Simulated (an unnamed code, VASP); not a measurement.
## Two plane-wave programs on AlRu

```xyz
6
Lattice="0.0000 -2.9764 0.0000 0.0000 0.0000 -2.9764 8.9292 0.0000 -0.4961" Properties=species:S:1:pos:R:3 pbc="T T T"
Al    2.2322    0.0000    0.0000
Al    5.2086    0.0000    0.0000
Al    8.1850    0.0000    0.0000
Ru    0.7440   -1.4882   -1.4882
Ru    3.7204   -1.4882   -1.4882
Ru    6.6968   -1.4882   -1.4882
```

Alike in both runs: task single point; functional PBEsol; k mesh 20 × 20 × 7; occupations gaussian, width 0.15 eV; no spin polarisation.

|  | VASP | unnamed code |
| --- | --- | --- |
| version | VASP 6.6.1 | unnamed code |
| potentials or method | VASP PAW PBE potentials, release 64 (Al, Ru_pv) | scalar-relativistic, plane waves, PAW |
| plane-wave cutoff (eV) | 520 | 420 |
| valence electrons in the cell | 51 | 57 |

VASP gave:

| Item | Value |
| --- | --- |
| gap on the k mesh at the Fermi level (eV) | none |
| pressure (GPa) | 3.0 |
| traceless stress, the component that is largest in VASP (GPa) | 6.44 |
| rms of the force components (eV/Å) | 0.801 |

Question: Estimate the unnamed code's values.

Answer: gap on the k mesh at the Fermi level (eV): none; pressure (GPa): 2.9; traceless stress, the component that is largest in VASP (GPa): 6.42; rms of the force components (eV/Å): 0.794.

VASP's potentials were made for PBE, not for PBEsol. Atom by atom the forces differ by 0.007 eV/Å (rms over components). A gap of «none» marks a metal or a gap that the smearing closes. With one functional, cell and mesh, what is left measures potentials, basis and numerics. VASP's potentials hold 51 valence electrons a cell and the unnamed code's 57, so a difference there can come from the potentials and not from the codes.

Cost of the runs:

|  | VASP | unnamed code |
| --- | --- | --- |
| wall time | not given | 93 s |
| run on | 4 cores (one MPI rank each) | 2 threads |
| processor | virtual AMD Turin | Intel Xeon Platinum 8259CL (Skylake/Cascade Lake) |
| launch command | `mpirun -np 4 vasp_std > vasp.out` | `dft run input.yaml --threads 2 --pin off --max-ram 5120MiB --backend cpu --events-out ev --progress --plain --runs-dir out` |

Each run was timed once on a shared host, so it is rough. A time includes anything else that the run computed. The unnamed code was a development build. These times show the scale of the cost.
